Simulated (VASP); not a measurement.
# AlN (Fm-3m) in VASP: notebook

Runs on AlN. Level: PBEsol. Tasks: relaxation of cell and atoms.

All numbers are computed with VASP 6.6.1; they aren't measurements. Logs are shortened: lines on timing, memory, paths and dates and some standing lists are left out, and cuts for length are marked.

**1. The cell of the first run**

Symmetry: Fm-3m, No. 225, cubic system. The conventional cell has a = 3.919 Å, b = 3.919 Å, c = 3.919 Å, α = 90.00°, β = 90.00°, γ = 90.00°. Within 2.6 Å of Al (site symmetry m-3m) lie 6 N at 1.96 Å. Within 2.6 Å of N (site symmetry m-3m) lie 6 Al at 1.96 Å.

**2. Relaxation of cell and atoms, PBEsol, target pressure 40 GPa, at which the enthalpy is minimised**

INCAR reads:

```
PREC = Accurate
ENCUT = 600
EDIFF = 1E-7
ISMEAR = 0
SIGMA = 0.02
LREAL = F
LASPH = T
NELM = 120
ALGO = Normal
ISIF = 3
LWAVE = F
LCHARG = F
GGA = PS
IBRION = 2
NSW = 70
EDIFFG = -0.004
PSTRESS = 400.0
GGA_COMPAT = F
NELMIN = 4
```

KPOINTS reads:

```
regular mesh
0
Gamma
  16 16 16
```

POSCAR reads:

```
AlN
1.0
    0.0000000000      1.9597060133      1.9597060133
    1.9597060133      0.0000000000      1.9597060133
    1.9597060133      1.9597060133      0.0000000000
Al N
1 1
Direct
    0.5000000000      0.5000000000      0.5000000000
    0.0000000000      0.0000000000      0.0000000000
```

Potentials or basis: VASP PAW PBE potentials, release 64 (Al, N).

Started as:

```
> cat potpaw_PBE.64/Al/POTCAR potpaw_PBE.64/N/POTCAR > POTCAR
> mpirun -np 1 vasp_std > vasp.out
```

OUTCAR:

```text
PREC = Accurate
   ENCUT = 600
   EDIFF = 1E-7
   ISMEAR = 0
   LREAL = F
   LASPH = T
   NELM = 120
   ISIF = 3
   GGA = PS
   IBRION = 2
   NSW = 70
   EDIFFG = -0.004
   PSTRESS = 400.0
   NELMIN = 4

 ion  position               nearest neighbor table
   1  0.500  0.500  0.500-   2 1.96   2 1.96   2 1.96   2 1.96   2 1.96   2 1.96
   2  0.000  0.000  0.000-   1 1.96   1 1.96   1 1.96   1 1.96   1 1.96   1 1.96

  LATTYP: Found a face centered cubic cell.
 ALAT       =     3.9194120266

  Lattice vectors:

 A1 = (   0.0000000000,   1.9597060133,   1.9597060133)
 A2 = (   1.9597060133,   0.0000000000,   1.9597060133)
 A3 = (   1.9597060133,   1.9597060133,   0.0000000000)

Analysis of symmetry for initial positions (statically):
=====================================================================
 Subroutine PRICEL returns:
 Original cell was already a primitive cell.

 Routine SETGRP: Setting up the symmetry group for a
 face centered cubic supercell.

 Subroutine GETGRP returns: Found 48 space group operations
 (whereof 48 operations were pure point group operations)
 out of a pool of 48 trial point group operations.

The static configuration has the point symmetry O_h .

Analysis of symmetry for dynamics (positions and initial velocities):
=====================================================================
 Subroutine PRICEL returns:
 Original cell was already a primitive cell.

 Routine SETGRP: Setting up the symmetry group for a
 face centered cubic supercell.

 Subroutine GETGRP returns: Found 48 space group operations
 (whereof 48 operations were pure point group operations)
 out of a pool of 48 trial point group operations.

The dynamic configuration has the point symmetry O_h .

 Subroutine INISYM returns: Found 48 space group operations
 (whereof 48 operations are pure point group operations),
 and found     1 'primitive' translations

----------------------------------------------------------------------------------------

                                     Primitive cell

  volume of cell :      15.0523

  direct lattice vectors                    reciprocal lattice vectors
     0.000000000  1.959706013  1.959706013    -0.255140310  0.255140310  0.255140310
     1.959706013  0.000000000  1.959706013     0.255140310 -0.255140310  0.255140310
     1.959706013  1.959706013  0.000000000     0.255140310  0.255140310 -0.255140310

  length of vectors
     2.771442822  2.771442822  2.771442822     0.441915980  0.441915980  0.441915980

  position of ions in fractional coordinates (direct lattice)
     0.500000000  0.500000000  0.500000000
     0.000000000  0.000000000  0.000000000

  ion indices of the primitive-cell ions
   primitive index   ion index
                 1           1
                 2           2

----------------------------------------------------------------------------------------

 KPOINTS: regular mesh

Automatic generation of k-mesh.
 Grid dimensions read from file:
 generate k-points for:   16   16   16

 Generating k-lattice:

  Cartesian coordinates                     Fractional coordinates (reciprocal lattice)
    -0.015946269  0.015946269  0.015946269     0.062500000  0.000000000  0.000000000
     0.015946269 -0.015946269  0.015946269     0.000000000  0.062500000  0.000000000
     0.015946269  0.015946269 -0.015946269     0.000000000  0.000000000  0.062500000

  Length of vectors
     0.027619749  0.027619749  0.027619749

  Shift w.r.t. Gamma in fractional coordinates (k-lattice)
     0.000000000  0.000000000  0.000000000

 Subroutine IBZKPT returns following result:
 ===========================================

 Found    145 irreducible k-points:

 Following reciprocal coordinates:
            Coordinates               Weight
  0.000000  0.000000  0.000000      1.000000
  0.062500  0.000000  0.000000      8.000000
  0.125000  0.000000  0.000000      8.000000
  0.187500  0.000000  0.000000      8.000000
  0.250000  0.000000  0.000000      8.000000
  0.312500  0.000000  0.000000      8.000000
[... 16 lines left out ...]
 -0.125000  0.062500  0.000000     24.000000
 -0.062500  0.062500  0.000000     12.000000
 [... further k-points ...]
   k-points           NKPTS =    145   k-points in BZ     NKDIM =    145   number of bands    NBANDS=      8
   number of dos      NEDOS =    301   number of ions     NIONS =      2
   total plane-waves  NPLWV =  13824
   dimension x,y,z NGX =    24 NGY =   24 NGZ =   24
   dimension x,y,z NGXF=    48 NGYF=   48 NGZF=   48
   ions per type =               1   1
   NGX,Y,Z   is equivalent  to a cutoff of  14.40, 14.40, 14.40 a.u.
   NGXF,Y,Z  is equivalent  to a cutoff of  28.79, 28.79, 28.79 a.u.
 SYSTEM =  unknown system
   PREC   = accura    normal or accurate (medium, high low for compatibility)
   ISTART =      0    job   : 0-new  1-cont  2-samecut
   ICHARG =      2    charge: 1-file 2-atom 10-const
   ISPIN  =      1    spin polarized calculation?
   LNONCOLLINEAR =      F non collinear calculations
   LSORBIT =      F    spin-orbit coupling
   LASPH  =      T    aspherical Exc in radial PAW
   ENCUT  =  600.0 eV  44.10 Ry    6.64 a.u.   5.54  5.54  5.54*2*pi/ulx,y,z
   NELM   =    120;   NELMIN=  4; NELMDL= -5     # of ELM steps
   EDIFF  = 0.1E-06   stopping-criterion for ELM
   LREAL  =      F    real-space projection
   EDIFFG = -.4E-02   stopping-criterion for IOM
   NSW    =     70    number of steps for IOM
   IBRION =      2    ionic relax: 0-MD 1-quasi-New 2-CG
   NFREE  =      1    steps in history (QN), initial steepest desc. (CG)
   ISIF   =      3    stress and relaxation
   ISYM   =      2    0-nonsym 1-usesym 2-fastsym
   POTIM  = 0.5000    time-step for ionic-motion
   TEBEG  =    0.0;   TEEND  =   0.0 temperature during run
   PSTRESS=  400.0 pullay stress
   NELECT =       8.0000    total number of electrons
   NUPDOWN=      -1.0000    fix difference up-down
   EMIN   =  10.00;   EMAX   =-10.00  energy-range for DOS
   EFERMI =   0.00;   METHOD = LEGACY
   ISMEAR =     0;   SIGMA  =   0.02  broadening in eV -4-tet -1-fermi 0-gaus
   EFERMI_NEDOS =   21; number of points for ismear=-14 and -15
   IALGO  =     38    algorithm
   IMIX   =      4    mixing-type and parameters
     AMIX     =   0.40;   BMIX     =  1.00
     AMIX_MAG =   1.60;   BMIX_MAG =  1.00
  volume/ion in A,a.u.               =       7.53        50.79
  Fermi-wavevector in a.u.,A,eV,Ry     =   1.326083  2.505933 23.925777  1.758495
  Thomas-Fermi vector in A             =   2.455496
   LORBIT       =      0    0 simple, 1 ext, 2 COOP (PROOUT), +10 PAW based schemes
   GGA     = PS    functional components
   LHFCALC =     F    Hartree Fock is set to
   AEXX    =    0.0000 exact exchange contribution
   IVDW    =     0    specifies the selected vdW correction
   LEPSILON=     F    determine dielectric tensor
   LRPA    =     F    only Hartree local field effects (RPA)
 conjugate gradient relaxation of ions
 non-spin polarized calculation
 Gauss-broadening in eV      SIGMA  =   0.02
  energy-cutoff  :      600.00
  volume of cell :       15.05
 maximum number of plane-waves:       531
 NGX is ok and might be reduce to    24

--------------------------------------- Ionic step        1  -------------------------------------------

 number of electron       8.0000000 magnetization

 Free energy of the ion-electron system (eV)
  ---------------------------------------------------
  ext. energy  EPLUGINS =         0.00000000
  ---------------------------------------------------
  free energy    TOTEN  =       -15.32020929 eV

  energy without entropy =      -15.32020929  energy(sigma->0) =      -15.32020929

------------------------ aborting loop because EDIFF is reached ----------------------------------------

  FORCE on cell =-STRESS in cart. coord.  units (eV):
  Direction    XX          YY          ZZ          XY          YZ          ZX
  --------------------------------------------------------------------------------------
  -------------------------------------------------------------------------------------
  Total        2.8063778      2.8063778      2.8063778      0.0000000     -0.0000000     -0.0000000
  in kB      298.7128781    298.7128781    298.7128781      0.0000000     -0.0000000     -0.0000000
  external PRESSURE =    -101.2871219 kB  Pullay stress =     400.0000000 kB
[... 175 lines left out ...]
  enthalpy is  TOTEN    =       -11.5745604579 eV   P V=        3.6637784788

--------------------------------------- Ionic step        6  -------------------------------------------

 number of electron       8.0000001 magnetization

 Free energy of the ion-electron system (eV)
  ---------------------------------------------------
  ext. energy  EPLUGINS =         0.00000000
  ---------------------------------------------------
  free energy    TOTEN  =       -15.23726417 eV

  energy without entropy =      -15.23726417  energy(sigma->0) =      -15.23726417

 E-fermi :  11.6035     XC(G=0): -13.0249

 val. band max:       11.5124520471   @ k =   0.0000   0.0000   0.0000
 cond. band min:      16.4109193523   @ k =   0.5000   0.5000   0.0000
 fundamental gap:      4.8984673053
 Fermi energy:        11.6035323575

 k-point     1 :       0.0000    0.0000    0.0000
  band No.  band energies     occupation
      1      -7.1759      2.00000
      2      11.5125      2.00000
      3      11.5125      2.00000
      4      11.5125      2.00000
      5      19.0009      0.00000
      6      23.9034      0.00000
      7      23.9034      0.00000
      8      23.9034      0.00000
[... 243 lines left out ...]
 k-point    24 :      -0.0625    0.0625    0.0000
  band No.  band energies     occupation
      1      -6.9359      2.00000
      2      10.5428      2.00000
      3      11.1434      2.00000
      4      11.4388      2.00000
      5      19.5960      0.00000
      6      22.8406      0.00000
      7      24.2083      0.00000
      8      24.4856      0.00000

 [... further k-points ...]

------------------------ aborting loop because EDIFF is reached ----------------------------------------

  FORCE on cell =-STRESS in cart. coord.  units (eV):
  Direction    XX          YY          ZZ          XY          YZ          ZX
  --------------------------------------------------------------------------------------
  -------------------------------------------------------------------------------------
  Total        3.6626495      3.6626495      3.6626495      0.0000000      0.0000000      0.0000000
  in kB      399.9942706    399.9942706    399.9942706      0.0000000      0.0000000      0.0000000
  external PRESSURE =      -0.0057294 kB  Pullay stress =     400.0000000 kB
[... 17 lines left out ...]
  FREE ENERGIE OF THE ION-ELECTRON SYSTEM (eV)
  ---------------------------------------------------
  free  energy   TOTEN  =       -15.2372641681 eV

  energy  without entropy=      -15.2372641681  energy(sigma->0) =      -15.23726417

  enthalpy is  TOTEN    =       -11.5745622246 eV   P V=        3.6627019435

 reached required accuracy - stopping structural energy minimisation
```

It took 33 s on 1 thread of Intel Xeon 8259CL, shared host; peak memory 0.15 GiB.

What came out:

```
Free energy                                                : -15.2373 eV
Relaxed volume                                             : 7.34 Å³/atom
Relaxed cell                                               : a = 2.748 Å, b = 2.748 Å, c = 2.748 Å, α = 60.00°, β = 60.00°, γ = 60.00°
Space group after relaxing (to 0.1 Å)                      : Fm-3m (No. 225)
Energy change on relaxing (the run minimises the enthalpy) : +41.5 meV/atom
Ionic steps                                                : 6
Pressure after relaxing                                    : 40.0 GPa
Band gap on the k mesh                                     : 4.90 eV (least direct gap 7.49 eV)
```

The path:
| step | energy change (eV) | largest force (eV/Å) | pressure (GPa) | volume (Å³) |
| --- | --- | --- | --- | --- |
| 1 | 0.0000 | 0.0000 | 29.87 | 15.05 |
| 2 | 0.2780 | 0.0000 | 59.68 | 14.04 |
| 3 | 0.0819 | 0.0000 | 39.88 | 14.68 |
| 4 | 0.0837 | 0.0000 | 40.09 | 14.67 |
| 5 | 0.0819 | 0.0000 | 39.88 | 14.68 |
| 6 | 0.0829 | 0.0000 | 40.00 | 14.67 |

Final structure:
```cif
data_structure
_symmetry_space_group_name_H-M 'P 1'
_symmetry_Int_Tables_number 1
_cell_length_a 2.7478
_cell_length_b 2.7478
_cell_length_c 2.7478
_cell_angle_alpha 60.000
_cell_angle_beta 60.000
_cell_angle_gamma 60.000
_cell_volume 14.67
loop_
_atom_site_label
_atom_site_type_symbol
_atom_site_fract_x
_atom_site_fract_y
_atom_site_fract_z
_atom_site_occupancy
Al1 Al 0.50000 0.50000 0.50000 1
N1 N 0.00000 0.00000 0.00000 1
```

Caveat: the cell is relaxed towards a set pressure, so the run minimises the enthalpy, not the energy; the PAW data sets were made with another functional, which shifts forces and pressure a little. A k mesh can miss the band edges.

**3. Relaxation of cell and atoms, PBEsol, target pressure 20 GPa, at which the enthalpy is minimised**

This run uses another cell than the first one, of 7.74 Å³/atom.

INCAR reads:

```
SYSTEM = AlN
PREC     = Accurate       ! precision mode
ENCUT    = 600            ! plane-wave cutoff, eV
EDIFF    = 1E-7           ! SCF threshold, eV
ISMEAR   = 0              ! smearing method
SIGMA    = 0.02           ! smearing width, eV
LREAL    = .False.        ! projectors in reciprocal space
LASPH    = .True.         ! aspherical terms in the spheres
NELM     = 120            ! most SCF steps
ALGO     = Normal         ! electronic algorithm
ISIF     = 3              ! what is computed and relaxed
LWAVE    = .False.        ! write WAVECAR
LCHARG   = .False.        ! write CHGCAR
GGA      = PS             ! functional
IBRION   = 2              ! ionic algorithm
NSW      = 70             ! ionic steps
EDIFFG   = -0.004         ! ionic threshold
PSTRESS  = 200.0        
GGA_COMPAT= .False.      
NELMIN   = 4
```

KPOINTS reads:

```
Automatic mesh
0
Gamma
  16 16 16
  0 0 0
```

POSCAR reads:

```
AlN
1.0
    0.0000000000      1.9781223762      1.9781223762
    1.9781223762      0.0000000000      1.9781223762
    1.9781223762      1.9781223762      0.0000000000
Al N
1 1
Direct
    0.5000000000      0.5000000000      0.5000000000
    0.0000000000      0.0000000000      0.0000000000
```

Potentials or basis: VASP PAW PBE potentials, release 64 (Al, N).

Started as:

```
> cat potpaw_PBE.64/Al/POTCAR potpaw_PBE.64/N/POTCAR > POTCAR
> mpirun -np 1 vasp_std > vasp.out
```

Wall time 20 s (1 thread of Intel Xeon 8259CL, shared host); peak memory 0.15 GiB.

It converged, with:

```
Free energy                                                : -15.3860 eV
Relaxed volume                                             : 7.74 Å³/atom
Relaxed cell                                               : a = 2.797 Å, b = 2.797 Å, c = 2.797 Å, α = 60.00°, β = 60.00°, γ = 60.00°
Space group after relaxing (to 0.1 Å)                      : Fm-3m (No. 225)
Energy change on relaxing (the run minimises the enthalpy) : +0.6 meV/atom
Ionic steps                                                : 3
Pressure after relaxing                                    : 20.0 GPa
Band gap on the k mesh                                     : 5.01 eV (least direct gap 6.65 eV)
```

Step by step:
```
step  energy change (eV)  largest force (eV/Å)  pressure (GPa)  volume (Å³)
   1              0.0000                0.0000           19.81        15.48
   2              0.0026                0.0000           20.26        15.46
   3              0.0011                0.0000           20.01        15.47
```

Final structure:
```yaml
crystal:
  lattice:
    - [0.00000, 1.97774, 1.97774]
    - [1.97774, 0.00000, 1.97774]
    - [1.97774, 1.97774, 0.00000]
  atoms:
    - { symbol: Al, position: [0.50000, 0.50000, 0.50000] }
    - { symbol: N, position: [0.00000, 0.00000, 0.00000] }
```

Levels at points of the mesh, in eV from the valence-band top:
| k point | band 1 | band 2 | band 3 | band 4 | band 5 | band 6 | band 7 | band 8 |
| --- | --- | --- | --- | --- | --- | --- | --- | --- |
| (0.00, 0.00, 0.00) | -18.17 | 0.00 | 0.00 | 0.00 | 6.65 | 12.23 | 12.23 | 12.23 |
| (0.50, 0.00, 0.00) | -14.60 | -8.80 | -1.22 | -1.22 | 6.47 | 11.44 | 11.44 | 14.24 |
| (0.50, 0.50, 0.00) | -13.50 | -7.90 | -3.00 | -3.00 | 5.01 | 5.20 | 14.79 | 18.22 |

Caveat: the cell is relaxed towards a set pressure, so the run minimises the enthalpy, not the energy; the PAW data sets were made with another functional, which shifts forces and pressure a little.

**4. Relaxation of cell and atoms, PBEsol, target pressure 12 GPa, at which the enthalpy is minimised**

This run uses another cell than the first one, of 7.74 Å³/atom.

Edit INCAR of step 3 so:

```diff
@@ -17,3 +17,3 @@
 EDIFFG   = -0.004         ! ionic threshold
-PSTRESS  = 200.0        
+PSTRESS  = 120.0        
 GGA_COMPAT= .False.
```

KPOINTS reads:

```
regular mesh
0
Gamma
  16 16 16
  0 0 0
```

POSCAR is that of step 3.

Started as:

```
> cat potpaw_PBE.64/Al/POTCAR potpaw_PBE.64/N/POTCAR > POTCAR
> mpirun -np 1 vasp_std > vasp.out
```

Run time: 25 s. Hardware: 1 thread of Intel Xeon 8259CL, shared host; peak memory 0.15 GiB.

The run converged. Its results:

- Free energy: -15.4246 eV
- Relaxed volume: 7.93 Å³/atom
- Relaxed cell: a = 2.820 Å, b = 2.820 Å, c = 2.820 Å, α = 60.00°, β = 60.00°, γ = 60.00°
- Space group after relaxing (to 0.1 Å): Fm-3m (No. 225)
- Energy change on relaxing (the run minimises the enthalpy): -18.7 meV/atom
- Ionic steps: 3
- Pressure after relaxing: 12.0 GPa
- Band gap on the k mesh: 4.95 eV (least direct gap 6.27 eV)

The path:
```csv
step,energy change (eV),largest force (eV/Å),pressure (GPa),volume (Å³)
1,0.0000,0.0000,19.81,15.48
2,-0.0599,0.0000,3.21,16.34
3,-0.0374,0.0000,11.96,15.86
```

Final structure:
```cif
data_structure
_symmetry_space_group_name_H-M 'P 1'
_symmetry_Int_Tables_number 1
_cell_length_a 2.8201
_cell_length_b 2.8201
_cell_length_c 2.8201
_cell_angle_alpha 60.000
_cell_angle_beta 60.000
_cell_angle_gamma 60.000
_cell_volume 15.86
loop_
_atom_site_label
_atom_site_type_symbol
_atom_site_fract_x
_atom_site_fract_y
_atom_site_fract_z
_atom_site_occupancy
Al1 Al 0.50000 0.50000 0.50000 1
N1 N 0.00000 0.00000 0.00000 1
```

Levels at points of the mesh, in eV from the valence-band top:
```csv
k point,band 1,band 2,band 3,band 4,band 5,band 6,band 7,band 8
"(0.00, 0.00, 0.00)",-17.93,0.00,0.00,0.00,6.27,12.15,12.15,12.15
"(0.50, 0.00, 0.00)",-14.46,-8.64,-1.17,-1.17,6.30,11.24,11.24,13.87
"(0.50, 0.50, 0.00)",-13.41,-7.73,-2.93,-2.93,4.95,5.06,14.47,17.82
```

Caveat: the cell is relaxed towards a set pressure, so the run minimises the enthalpy, not the energy; the PAW data sets were made with another functional, which shifts forces and pressure a little. A k mesh can miss the band edges.

**5. Overview**

```csv
cell,gap on the mesh (eV),pressure (GPa)
"relaxed to 40 GPa from a = 2.771 Å, angles 60.0°, 2 atoms",4.90,40.0
"relaxed to 20 GPa from a = 2.797 Å, angles 60.0°, 2 atoms",5.01,20.0
"relaxed to 12 GPa from a = 2.797 Å, angles 60.0°, 2 atoms",4.95,12.0
```

Alike in all rows: task relaxation of cell and atoms; level PBEsol; potentials or basis VASP PAW PBE potentials, release 64 (Al, N); no spin polarisation; k mesh 16 × 16 × 16; cutoff (eV) 600; smearing gaussian 0.02 eV.

Caveats: the cell is relaxed towards a set pressure, so the run minimises the enthalpy, not the energy; the PAW data sets were made with another functional, which shifts forces and pressure a little.

Absolute energies hang on the potentials; compare differences alone.
